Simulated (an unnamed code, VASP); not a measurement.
**One calculation of ZrInS3, two programs**

```
Zr In S
1.0
     4.90023    0.00000    0.00000
     0.00000    4.90023    0.00000
     0.00000    0.00000    4.90023
Zr In S
1 1 3
Direct
  0.50000 0.50000 0.50000
  0.00000 0.00000 0.00000
  0.50000 0.00000 0.00000
  0.00000 0.50000 0.00000
  0.00000 0.00000 0.50000
```

Alike in both runs: functional PBE; k mesh 8 × 8 × 8; occupations gaussian, width 0.1 eV; collinear spin.

The unnamed code relaxed the structure, and its values are those at the end. VASP's run is a single point on that final structure, the one shown.

|  | VASP | unnamed code |
| --- | --- | --- |
| version | VASP 6.6.1 | unnamed code |
| potentials or method | VASP PAW PBE potentials, release 64 (Zr_sv, In_d, S) | scalar-relativistic, plane waves, PAW |
| plane-wave cutoff (eV) | 520 | 420 |
| valence electrons in the cell | 43 | 43 |

```csv
,VASP,unnamed code,unnamed code less VASP
gap on the k mesh at the Fermi level (eV),none,none,-
pressure (GPa),-0.1,0.0,+0.05
net moment per atom (μB),0.18,0.18,0.000
size of the moment on the site where the two differ most (μB),0.85,0.97,+0.119
```

Site moments also hang on the region over which each program counts them. A gap of «none» marks a metal or a gap that the smearing closes. With one functional, cell and mesh, what is left measures potentials, basis and numerics.

How long it took:

|  | unnamed code | VASP |
| --- | --- | --- |
| wall time | 24 s | not given |
| run on | 1 thread | 1 core |
| processor | AMD EPYC 9R45 (Zen 5) | Intel Xeon 6975P-C (Granite Rapids) |
| launch command | `dft run input.yaml --threads 1 --pin off --max-ram 2560MiB --backend cpu --events-out ev --progress --plain --runs-dir out` | `mpirun -np 1 vasp_std > vasp.out` |

Each time is that of a single run on a host shared with other jobs, which can slow it. The unnamed code's time covers its whole relaxation, of 3 steps. The unnamed code was a development build.
